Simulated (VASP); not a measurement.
Write the native input for VASP 6.6.1 that does the following.

* Task: single point
* Functional: PBE
* Potentials or basis: VASP PAW PBE potentials, release 64 (Mn_pv, O)
* Cutoff: 520 eV
* k mesh: 23 × 23 × 23
* Occupations: fermi-dirac, width 0.0612256 eV
* Spin: no spin polarisation
* Dipole correction: no
* Further INCAR settings: ALGO = Normal; EDIFF = 1e-06; NBANDS = 16

The structure of MnO (rock salt type) lies in POSCAR:

```
MnO
1.0
    0.0000000000      2.0660625431      2.0660625431
    2.0660625431      0.0000000000      2.0660625431
    2.0660625431      2.0660625431      0.0000000000
Mn O
1 1
Direct
    0.0000000000      0.0000000000      0.0000000000
    0.5000000000      0.5000000000      0.5000000000
```

One way to write it, as run:

INCAR

```
PREC = Accurate
ENCUT = 520
EDIFF = 1E-6
ISMEAR = -1
SIGMA = 0.06122561905347299
LREAL = False
LASPH = True
NELM = 60
ALGO = Normal
ISIF = 2
LWAVE = False
LCHARG = False
GGA = PE
NBANDS = 16
```

KPOINTS

```
Automatic mesh
0
Gamma
  23 23 23
```

Potentials or basis: VASP PAW PBE potentials, release 64 (Mn_pv, O).

Command:

```sh
$ cat potpaw_PBE.64/Mn_pv/POTCAR potpaw_PBE.64/O/POTCAR > POTCAR
$ mpirun -np 1 vasp_std > vasp.out
```

It gave:

| Item | Value |
| --- | --- |
| Pressure | -3.8 GPa |
| Band gap on the k mesh | zero (an odd number of electrons rules out a gap without spin polarisation) |

Caveat: the cell stands under tension; an odd number of electrons without spin polarisation forces a metal; a magnetic or distorted state may lie lower; the run has no spin polarisation; semilocal functionals often make such compounds metallic where correlation or magnetic order opens a gap, which also shifts bond lengths.

Wall time 2.6 min on 1 thread of Intel Xeon 8259CL, with other jobs on the host, peak memory 0.23 GiB.
